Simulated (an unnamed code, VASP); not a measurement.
# ZrS2 in VASP and in the unnamed code

```xyz
27
Lattice="11.0400 0.0000 0.0000 -5.5200 9.5609 0.0000 0.0000 0.0000 13.9000" Properties=species:S:1:pos:R:3 pbc="T T T"
Zr    0.0000    0.0000    2.4500
Zr   -1.8400    3.1870    2.4500
Zr   -3.6800    6.3739    2.4500
Zr    3.6800    0.0000    2.4500
Zr    1.8400    3.1870    2.4500
Zr    0.0000    6.3739    2.4500
Zr    7.3600    0.0000    2.4500
Zr    5.5200    3.1870    2.4500
Zr    3.6800    6.3739    2.4500
S     1.8400    1.0623    3.8386
S     0.0000    2.1246    1.0613
S     0.0000    4.2493    3.8386
S    -1.8400    5.3116    1.0613
S    -1.8400    7.4363    3.8386
S    -3.6800    8.4986    1.0613
S     5.5200    1.0623    3.8386
S     3.6800    2.1246    1.0613
S     3.6800    4.2493    3.8386
S     1.8400    5.3116    1.0613
S     1.8400    7.4363    3.8386
S     0.0000    8.4986    1.0613
S     9.2000    1.0623    3.8386
S     7.3600    2.1246    1.0613
S     7.3600    4.2493    3.8386
S     5.5200    5.3116    1.0613
S     5.5200    7.4363    3.8386
S     3.6800    8.4986    1.0613
```

Alike in both runs: functional LDA; k mesh 1 × 1 × 1; occupations fermi-dirac, width 0.05 eV; no spin polarisation.

The unnamed code relaxed the structure, and its values are those at the end. VASP's run is a single point on that final structure, the one shown.

|  | VASP | unnamed code |
| --- | --- | --- |
| version | VASP 6.6.1 | unnamed code |
| potentials or method | VASP PAW LDA potentials, release 64 (Zr_sv, S), cutoff 400 eV | scalar-relativistic, plane waves, PAW |
| valence electrons in the cell | 216 | 216 |

VASP gave:

| Quantity | Value |
| --- | --- |
| rms of the force components (eV/Å) | 0.035 |

Task: What did the unnamed code give for the same quantities?

Result: rms of the force components (eV/Å): 0.025.

LDA's correlation is that of Perdew and Zunger in VASP and of Perdew and Wang (1992) in the unnamed code. The unnamed code's warnings: structure snapped to symmetry, xc potential rough in thin density.

How long it took:

|  | VASP | unnamed code |
| --- | --- | --- |
| wall time | not given | 16 s |
| run on | 1 core | 2 threads |
| processor | Intel Xeon 6975P-C (Granite Rapids) | Intel Xeon 6975P-C (Granite Rapids) |
| launch command | `mpirun -np 1 vasp_gam > vasp.out` | `dft run input.yaml --threads 2 --pin off --max-ram 5120MiB --backend cpu --events-out ev --progress --plain --runs-dir out` |

Each run was timed once on a host shared with other jobs, which can slow it. The unnamed code's time covers its whole relaxation, of 3 steps. The unnamed code was a development build. These times show the scale of the cost.
